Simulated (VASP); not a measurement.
# FeS2 (Pa-3) in VASP: notebook

FeS2 is run at these levels: r2SCAN, PBE; tasks: single point.

Program: VASP 6.6.1. These are calculated values, not measurements. Logs are shortened: lines on timing, memory, paths and dates and some standing lists are left out, and cuts for length are marked.

### Step 1. The cell of the first run

Symmetry: Pa-3, No. 205, cubic system. The conventional cell has a = 5.293 Å, b = 5.293 Å, c = 5.293 Å, α = 90.00°, β = 90.00°, γ = 90.00°. Within 2.9 Å of Fe (site symmetry -3) lie 6 S at 2.21 Å. Within 2.8 Å of S (site symmetry 3) lie 1 S at 2.11 Å and 3 Fe at 2.21 Å.

### Step 2. Single point, r2SCAN (12.36 Å³/atom)

The input, POSCAR:

```
FeS2
1.0
    5.2927152463      0.0000000000      0.0000000000
    0.0000000000      5.2927152463      0.0000000000
    0.0000000000      0.0000000000      5.2927152463
Fe S
4 8
Direct
    0.0000000000      0.5000000000      0.5000000000
    0.5000000000      0.5000000000      0.0000000000
    0.5000000000      0.0000000000      0.5000000000
    0.0000000000      0.0000000000      0.0000000000
    0.3849931412      0.1150068588      0.8849931412
    0.1150068588      0.8849931412      0.3849931412
    0.8849931412      0.3849931412      0.1150068588
    0.6150068588      0.6150068588      0.6150068588
    0.3849931412      0.3849931412      0.3849931412
    0.1150068588      0.6150068588      0.8849931412
    0.8849931412      0.1150068588      0.6150068588
    0.6150068588      0.8849931412      0.1150068588
```

The input, INCAR.step1:

```
PREC = Accurate
ENCUT = 760
ISMEAR = 0
SIGMA = 0.01
LREAL = False
LASPH = True
NELM = 120
NBANDS = 68
GGA = PE
ALGO = Normal
EDIFF = 1E-5
LWAVE = True
LCHARG = False
GGA_COMPAT = False
```

The input, INCAR.step2:

```
PREC = Accurate
ENCUT = 760
EDIFF = 1E-6
ISMEAR = 0
SIGMA = 0.01
LREAL = False
LASPH = True
NELM = 120
ALGO = Normal
ISIF = 2
LWAVE = False
LCHARG = False
METAGGA = R2SCAN
LMIXTAU = True
NBANDS = 68
ISTART = 1
GGA_COMPAT = False
```

The input, KPOINTS:

```
Automatic mesh
0
Gamma
  4 4 4
```

Potentials or basis: VASP PAW PBE potentials, release 64 (Fe_sv, S).

Command:

```console
> cat potpaw_PBE.64/Fe_sv/POTCAR potpaw_PBE.64/S/POTCAR > POTCAR
> cp INCAR.step1 INCAR
> mpirun -np 1 vasp_std > vasp.out
> cp INCAR.step2 INCAR
> mpirun -np 1 vasp_std > vasp.out
```

OUTCAR:

```text
PREC = Accurate
   ENCUT = 760
   EDIFF = 1E-6
   ISMEAR = 0
   LREAL = False
   LASPH = True
   NELM = 120
   ISIF = 2
   METAGGA = R2SCAN
   ISTART = 1

 ion  position               nearest neighbor table
   1  0.000  0.500  0.500-   6 2.21   7 2.21   8 2.21   9 2.21  10 2.21  11 2.21
   2  0.500  0.500  0.000-   5 2.21   7 2.21   8 2.21   9 2.21  10 2.21  12 2.21
   3  0.500  0.000  0.500-   5 2.21   6 2.21   8 2.21   9 2.21  11 2.21  12 2.21
   4  0.000  0.000  0.000-   5 2.21   6 2.21   7 2.21  10 2.21  11 2.21  12 2.21
   5  0.385  0.115  0.885-  12 2.11   3 2.21   4 2.21   2 2.21
   6  0.115  0.885  0.385-  11 2.11   3 2.21   4 2.21   1 2.21
   7  0.885  0.385  0.115-  10 2.11   2 2.21   4 2.21   1 2.21
   8  0.615  0.615  0.615-   9 2.11   2 2.21   3 2.21   1 2.21
   9  0.385  0.385  0.385-   8 2.11   2 2.21   3 2.21   1 2.21
  10  0.115  0.615  0.885-   7 2.11   2 2.21   4 2.21   1 2.21
  11  0.885  0.115  0.615-   6 2.11   3 2.21   4 2.21   1 2.21
  12  0.615  0.885  0.115-   5 2.11   3 2.21   4 2.21   2 2.21

  LATTYP: Found a simple cubic cell.
 ALAT       =     5.2927152463

  Lattice vectors:

 A1 = (   5.2927152463,   0.0000000000,   0.0000000000)
 A2 = (   0.0000000000,   5.2927152463,   0.0000000000)
 A3 = (   0.0000000000,   0.0000000000,   5.2927152463)

Analysis of symmetry for initial positions (statically):
=====================================================================
 Subroutine PRICEL returns:
 Original cell was already a primitive cell.

 Routine SETGRP: Setting up the symmetry group for a
 simple cubic supercell.

 Subroutine GETGRP returns: Found 24 space group operations
 (whereof  6 operations were pure point group operations)
 out of a pool of 48 trial point group operations.

The static configuration has the point symmetry S_6 .
 The point group associated with its full space group is T_h .

Analysis of symmetry for dynamics (positions and initial velocities):
=====================================================================
 Subroutine PRICEL returns:
 Original cell was already a primitive cell.

 Routine SETGRP: Setting up the symmetry group for a
 simple cubic supercell.

 Subroutine GETGRP returns: Found 24 space group operations
 (whereof  6 operations were pure point group operations)
 out of a pool of 48 trial point group operations.

The dynamic configuration has the point symmetry S_6 .
 The point group associated with its full space group is T_h .

 Subroutine INISYM returns: Found 24 space group operations
 (whereof  6 operations are pure point group operations),
 and found     1 'primitive' translations

----------------------------------------------------------------------------------------

                                     Primitive cell

  volume of cell :     148.2640

  direct lattice vectors                    reciprocal lattice vectors
     5.292715246  0.000000000  0.000000000     0.188938938  0.000000000  0.000000000
     0.000000000  5.292715246  0.000000000     0.000000000  0.188938938  0.000000000
     0.000000000  0.000000000  5.292715246     0.000000000  0.000000000  0.188938938

  length of vectors
     5.292715246  5.292715246  5.292715246     0.188938938  0.188938938  0.188938938

  position of ions in fractional coordinates (direct lattice)
     0.000000000  0.500000000  0.500000000
     0.500000000  0.500000000  0.000000000
     0.500000000  0.000000000  0.500000000
     0.000000000  0.000000000  0.000000000
     0.384993141  0.115006859  0.884993141
     0.115006859  0.884993141  0.384993141
     0.884993141  0.384993141  0.115006859
     0.615006859  0.615006859  0.615006859
     0.384993141  0.384993141  0.384993141
     0.115006859  0.615006859  0.884993141
     0.884993141  0.115006859  0.615006859
     0.615006859  0.884993141  0.115006859

  ion indices of the primitive-cell ions
   primitive index   ion index
                 1           1
                 2           2
                 3           3
                 4           4
                 5           5
                 6           6
                 7           7
                 8           8
                 9           9
                10          10
                11          11
                12          12

----------------------------------------------------------------------------------------

 KPOINTS: Automatic mesh

Automatic generation of k-mesh.
 Grid dimensions read from file:
 generate k-points for:    4    4    4

 Generating k-lattice:

  Cartesian coordinates                     Fractional coordinates (reciprocal lattice)
     0.047234735  0.000000000  0.000000000     0.250000000  0.000000000  0.000000000
     0.000000000  0.047234735  0.000000000     0.000000000  0.250000000  0.000000000
     0.000000000  0.000000000  0.047234735     0.000000000  0.000000000  0.250000000

  Length of vectors
     0.047234735  0.047234735  0.047234735

  Shift w.r.t. Gamma in fractional coordinates (k-lattice)
     0.000000000  0.000000000  0.000000000

 Subroutine IBZKPT returns following result:
 ===========================================

 Found     11 irreducible k-points:

 Following reciprocal coordinates:
            Coordinates               Weight
  0.000000  0.000000  0.000000      1.000000
  0.250000  0.000000  0.000000      6.000000
  0.500000  0.000000  0.000000      3.000000
  0.250000  0.250000  0.000000     12.000000
  0.500000  0.250000  0.000000      6.000000
 -0.250000  0.500000  0.000000      6.000000
  0.500000  0.500000  0.000000      3.000000
  0.250000  0.250000  0.250000      8.000000
  0.500000  0.250000  0.250000     12.000000
  0.500000  0.500000  0.250000      6.000000
  0.500000  0.500000  0.500000      1.000000
   k-points           NKPTS =     11   k-points in BZ     NKDIM =     11   number of bands    NBANDS=     68
   number of dos      NEDOS =    301   number of ions     NIONS =     12
   total plane-waves  NPLWV = 110592
   dimension x,y,z NGX =    48 NGY =   48 NGZ =   48
   dimension x,y,z NGXF=    96 NGYF=   96 NGZF=   96
   ions per type =               4   8
   NGX,Y,Z   is equivalent  to a cutoff of  15.08, 15.08, 15.08 a.u.
   NGXF,Y,Z  is equivalent  to a cutoff of  30.15, 30.15, 30.15 a.u.
 SYSTEM =  unknown system
   PREC   = accura    normal or accurate (medium, high low for compatibility)
   ISTART =      1    job   : 0-new  1-cont  2-samecut
   ICHARG =      0    charge: 1-file 2-atom 10-const
   ISPIN  =      1    spin polarized calculation?
   LNONCOLLINEAR =      F non collinear calculations
   LSORBIT =      F    spin-orbit coupling
   LASPH  =      T    aspherical Exc in radial PAW
   ENCUT  =  760.0 eV  55.86 Ry    7.47 a.u.  11.90 11.90 11.90*2*pi/ulx,y,z
   NELM   =    120;   NELMIN=  2; NELMDL=  0     # of ELM steps
   EDIFF  = 0.1E-05   stopping-criterion for ELM
   LREAL  =      F    real-space projection
   EDIFFG = 0.1E-04   stopping-criterion for IOM
   NSW    =      0    number of steps for IOM
   IBRION =     -1    ionic relax: 0-MD 1-quasi-New 2-CG
   NFREE  =      0    steps in history (QN), initial steepest desc. (CG)
   ISIF   =      2    stress and relaxation
   ISYM   =      2    0-nonsym 1-usesym 2-fastsym
   POTIM  = 0.5000    time-step for ionic-motion
   TEBEG  =    0.0;   TEEND  =   0.0 temperature during run
   PSTRESS=    0.0 pullay stress
   NELECT =     112.0000    total number of electrons
   NUPDOWN=      -1.0000    fix difference up-down
   EMIN   =  10.00;   EMAX   =-10.00  energy-range for DOS
   EFERMI =   0.00;   METHOD = LEGACY
   ISMEAR =     0;   SIGMA  =   0.01  broadening in eV -4-tet -1-fermi 0-gaus
   EFERMI_NEDOS =   21; number of points for ismear=-14 and -15
   IALGO  =     38    algorithm
   IMIX   =      4    mixing-type and parameters
     AMIX     =   0.40;   BMIX     =  1.00
     AMIX_MAG =   1.60;   BMIX_MAG =  1.00
  volume/ion in A,a.u.               =      12.36        83.38
  Fermi-wavevector in a.u.,A,eV,Ry     =   1.490970  2.817525 30.245646  2.222992
  Thomas-Fermi vector in A             =   2.603685
   LORBIT       =      0    0 simple, 1 ext, 2 COOP (PROOUT), +10 PAW based schemes
   METAGGA = R2SCAN    functional components
   LHFCALC =     F    Hartree Fock is set to
   AEXX    =    0.0000 exact exchange contribution
   IVDW    =     0    specifies the selected vdW correction
   LEPSILON=     F    determine dielectric tensor
   LRPA    =     F    only Hartree local field effects (RPA)
 non-spin polarized calculation
 Gauss-broadening in eV      SIGMA  =   0.01
  energy-cutoff  :      760.00
  volume of cell :      148.26
 maximum number of plane-waves:      7120
   NGX = 23   NGY = 23   NGZ = 23

 number of electron     112.0000082 magnetization

 Free energy of the ion-electron system (eV)
  ---------------------------------------------------
  ext. energy  EPLUGINS =         0.00000000
  ---------------------------------------------------
  free energy    TOTEN  =      -127.84300262 eV

  energy without entropy =     -127.84300262  energy(sigma->0) =     -127.84300262

 E-fermi :  10.4762     XC(G=0): -13.1909

 val. band max:       10.3942589863   @ k =   0.5000   0.0000   0.0000
 cond. band min:      11.3036511862   @ k =   0.0000   0.0000   0.0000
 fundamental gap:      0.9093921999
 Fermi energy:        10.4762463901

 k-point     1 :       0.0000    0.0000    0.0000
  band No.  band energies     occupation
      1     -78.7886      2.00000
      2     -78.7882      2.00000
      3     -78.7882      2.00000
      4     -78.7882      2.00000
      5     -43.6649      2.00000
      6     -43.6649      2.00000
[... 60 lines left out ...]
     67      15.2569      0.00000
     68      15.2569      0.00000
[... 708 lines left out ...]
     67      14.3505      0.00000
     68      14.3505      0.00000

------------------------ aborting loop because EDIFF is reached ----------------------------------------

  FORCE on cell =-STRESS in cart. coord.  units (eV):
  Direction    XX          YY          ZZ          XY          YZ          ZX
  --------------------------------------------------------------------------------------
  -------------------------------------------------------------------------------------
  Total        9.9073192      9.9073192      9.9073192     -0.0000000      0.0000000      0.0000000
  in kB      107.0609646    107.0609646    107.0609646     -0.0000000      0.0000000      0.0000000
  external PRESSURE =     107.0609646 kB  Pullay stress =       0.0000000 kB

 VOLUME and BASIS-vectors are now :
 -----------------------------------------------------------------------------
  energy-cutoff  :      760.00
  volume of cell :      148.26
      direct lattice vectors                 reciprocal lattice vectors
     5.292715246  0.000000000  0.000000000     0.188938938  0.000000000  0.000000000
     0.000000000  5.292715246  0.000000000     0.000000000  0.188938938  0.000000000
     0.000000000  0.000000000  5.292715246     0.000000000  0.000000000  0.188938938

 POSITION                                       TOTAL-FORCE (eV/Angst)
 -----------------------------------------------------------------------------------
      0.00000      2.64636      2.64636         0.000000      0.000000      0.000000
      2.64636      2.64636      0.00000         0.000000      0.000000      0.000000
      2.64636      0.00000      2.64636         0.000000      0.000000      0.000000
      0.00000      0.00000      0.00000         0.000000      0.000000      0.000000
      2.03766      0.60870      4.68402        -0.073486      0.073486     -0.073486
      0.60870      4.68402      2.03766         0.073486     -0.073486     -0.073486
      4.68402      2.03766      0.60870        -0.073486     -0.073486      0.073486
      3.25506      3.25506      3.25506         0.073486      0.073486      0.073486
      2.03766      2.03766      2.03766        -0.073486     -0.073486     -0.073486
      0.60870      3.25506      4.68402         0.073486      0.073486     -0.073486
      4.68402      0.60870      3.25506        -0.073486      0.073486      0.073486
      3.25506      4.68402      0.60870         0.073486     -0.073486      0.073486
 -----------------------------------------------------------------------------------
    total drift:                                0.000000      0.000000     -0.000000

  FREE ENERGIE OF THE ION-ELECTRON SYSTEM (eV)
  ---------------------------------------------------
  free  energy   TOTEN  =      -127.8430026169 eV

  energy  without entropy=     -127.8430026169  energy(sigma->0) =     -127.84300262
```

Run time: 9.3 min. Hardware: 1 thread of Intel Xeon Platinum 8259CL at 2.50GHz (Skylake/Cascade Lake), shared host; peak memory 0.45 GiB.

What came out:

```yaml
Free_energy: -127.8430 eV
Pressure: 10.7 GPa
Largest_force: 0.127 eV/Å
Band_gap_on_the_k_mesh: 0.91 eV (least direct gap 0.98 eV)
```

Forces on the atoms (eV/Å):
```
Fe   0.000  0.000  0.000
Fe   0.000  0.000  0.000
Fe   0.000  0.000  0.000
Fe   0.000  0.000  0.000
S   -0.073  0.073 -0.073
S    0.073 -0.073 -0.073
S   -0.073 -0.073  0.073
S    0.073  0.073  0.073
S   -0.073 -0.073 -0.073
S    0.073  0.073 -0.073
S   -0.073  0.073  0.073
S    0.073 -0.073  0.073
```

Caveat: the cell stands under pressure; the PAW data sets were made with another functional, which shifts forces and pressure a little.

### Step 3. Single point, PBE (13.54 Å³/atom)

This run uses another cell than the first one, of 13.54 Å³/atom.

The input, INCAR:

```
SYSTEM = FeS2
PREC = Accurate
ENCUT = 690
EDIFF = 1E-6
ISMEAR = 0
SIGMA = 0.01
LREAL = .FALSE.
LASPH = .TRUE.
NELM = 120
ALGO = Normal
ISIF = 2
LWAVE = .FALSE.
LCHARG = .FALSE.
GGA = PE
NBANDS = 68
GGA_COMPAT = .FALSE.
```

The input, KPOINTS:

```
Automatic mesh
0
G
  4 4 4
  0 0 0
```

The input, POSCAR:

```
FeS2
1.0
    5.4568509429      0.0000000000      0.0000000000
    0.0000000000      5.4568509429      0.0000000000
    0.0000000000      0.0000000000      5.4568509429
Fe S
4 8
Direct
    0.0000000000      0.5000000000      0.5000000000
    0.5000000000      0.5000000000      0.0000000000
    0.5000000000      0.0000000000      0.5000000000
    0.0000000000      0.0000000000      0.0000000000
    0.3826532222      0.1173467778      0.8826532222
    0.1173467778      0.8826532222      0.3826532222
    0.8826532222      0.3826532222      0.1173467778
    0.6173467778      0.6173467778      0.6173467778
    0.3826532222      0.3826532222      0.3826532222
    0.1173467778      0.6173467778      0.8826532222
    0.8826532222      0.1173467778      0.6173467778
    0.6173467778      0.8826532222      0.1173467778
```

Potentials or basis: VASP PAW PBE potentials, release 64 (Fe_sv, S).

Command:

```console
> cat potpaw_PBE.64/Fe_sv/POTCAR potpaw_PBE.64/S/POTCAR > POTCAR
> mpirun -np 1 vasp_std > vasp.out
```

It took 4.1 min on 1 thread of Intel Xeon Platinum 8259CL at 2.50GHz (Skylake/Cascade Lake), shared host; peak memory 0.39 GiB.

It converged, with:

| Property | Result |
| --- | --- |
| Free energy | -72.5795 eV |
| Pressure | -5.1 GPa |
| Largest force | 0.072 eV/Å |
| Band gap on the k mesh | 0.40 eV (least direct gap 0.44 eV) |

Forces in eV/Å, atoms in the order of the input:
```
Fe   0.000  0.000  0.000
Fe   0.000  0.000  0.000
Fe   0.000  0.000  0.000
Fe   0.000  0.000  0.000
S    0.041 -0.041  0.041
S   -0.041  0.041  0.041
S    0.041  0.041 -0.041
S   -0.041 -0.041 -0.041
S    0.041  0.041  0.041
S   -0.041 -0.041  0.041
S    0.041 -0.041 -0.041
S   -0.041  0.041 -0.041
```

Levels at points of the mesh, in eV from the valence-band top:
```tsv
k point	band 52	band 53	band 54	band 55	band 56	band 57	band 58	band 59	band 60	band 61
(0.00, 0.00, 0.00)	-0.32	-0.26	-0.26	-0.26	-0.04	0.40	1.45	1.45	1.45	2.85
(0.50, 0.00, 0.00)	-0.37	-0.12	-0.12	0.00	0.00	1.50	1.50	1.60	1.60	2.30
(0.50, 0.50, 0.00)	-0.38	-0.13	-0.13	-0.13	-0.13	1.75	1.75	1.75	1.75	1.88
(0.50, 0.50, 0.50)	-0.97	-0.33	-0.33	-0.33	-0.33	1.38	1.38	1.38	1.38	2.46
```

Caveat: the cell stands under tension. Spin polarisation is off, so any magnetic state and its effect on volume and gap are missing.

### Step 4. Single point, PBE (12.36 Å³/atom)

The input, INCAR:

```
SYSTEM = FeS2
PREC     = Accurate       ! precision mode
ENCUT    = 690            ! plane-wave cutoff, eV
EDIFF    = 1E-6           ! SCF threshold, eV
ISMEAR   = 0              ! smearing method
SIGMA    = 0.01           ! smearing width, eV
LREAL    = .False.        ! projectors in reciprocal space
LASPH    = .True.         ! aspherical terms in the spheres
NELM     = 120            ! most SCF steps
ALGO     = Normal         ! electronic algorithm
ISIF     = 2              ! what is computed and relaxed
LWAVE    = .False.        ! write WAVECAR
LCHARG   = .True.         ! write CHGCAR
GGA      = PE             ! functional
LELF     = .True.         ! ELF
LVHAR    = .True.       
NBANDS   = 68             ! bands
GGA_COMPAT= .False.
```

The input, KPOINTS:

```
regular mesh
0
Gamma
  4 4 4
  0 0 0
```

Edit POSCAR of step 3 so:

```diff
@@ -2,5 +2,5 @@
 1.0
-    5.4568509429      0.0000000000      0.0000000000
-    0.0000000000      5.4568509429      0.0000000000
-    0.0000000000      0.0000000000      5.4568509429
+    5.2930455806      0.0000000000      0.0000000000
+    0.0000000000      5.2930455806      0.0000000000
+    0.0000000000      0.0000000000      5.2930455806
 Fe S
```

Command:

```console
> cat potpaw_PBE.64/Fe_sv/POTCAR potpaw_PBE.64/S/POTCAR > POTCAR
> mpirun -np 1 vasp_std > vasp.out
```

Wall time 6.6 min (1 thread of Intel Xeon Platinum 8259CL at 2.50GHz (Skylake/Cascade Lake), shared host); peak memory 0.38 GiB.

It converged, with:

```
Free energy            : -72.3787 eV
Pressure               : 10.5 GPa
Largest force          : 0.037 eV/Å
Band gap on the k mesh : 0.38 eV (least direct gap 0.43 eV)
```

Forces in eV/Å, atoms in the order of the input:
```
Fe   0.000  0.000  0.000
Fe   0.000  0.000  0.000
Fe   0.000  0.000  0.000
Fe   0.000  0.000  0.000
S   -0.021  0.021 -0.021
S    0.021 -0.021 -0.021
S   -0.021 -0.021  0.021
S    0.021  0.021  0.021
S   -0.021 -0.021 -0.021
S    0.021  0.021 -0.021
S   -0.021  0.021  0.021
S    0.021 -0.021  0.021
```

Levels at points of the mesh, in eV from the valence-band top:
```
           k point  band 53  band 54  band 55  band 56  band 57  band 58  band 59  band 60
(0.00, 0.00, 0.00)    -0.29    -0.29    -0.29    -0.05     0.38     1.77     1.77     1.77
(0.50, 0.00, 0.00)    -0.15    -0.15     0.00     0.00     1.77     1.77     1.83     1.83
(0.50, 0.50, 0.00)    -0.14    -0.14    -0.14    -0.14     2.01     2.01     2.01     2.01
(0.50, 0.50, 0.50)    -0.40    -0.40    -0.40    -0.40     1.74     1.74     1.74     1.74
```

Caveat: the cell stands under pressure. Spin polarisation is off, so any magnetic state and its effect on volume and gap are missing.

[end of part 1 of 2]
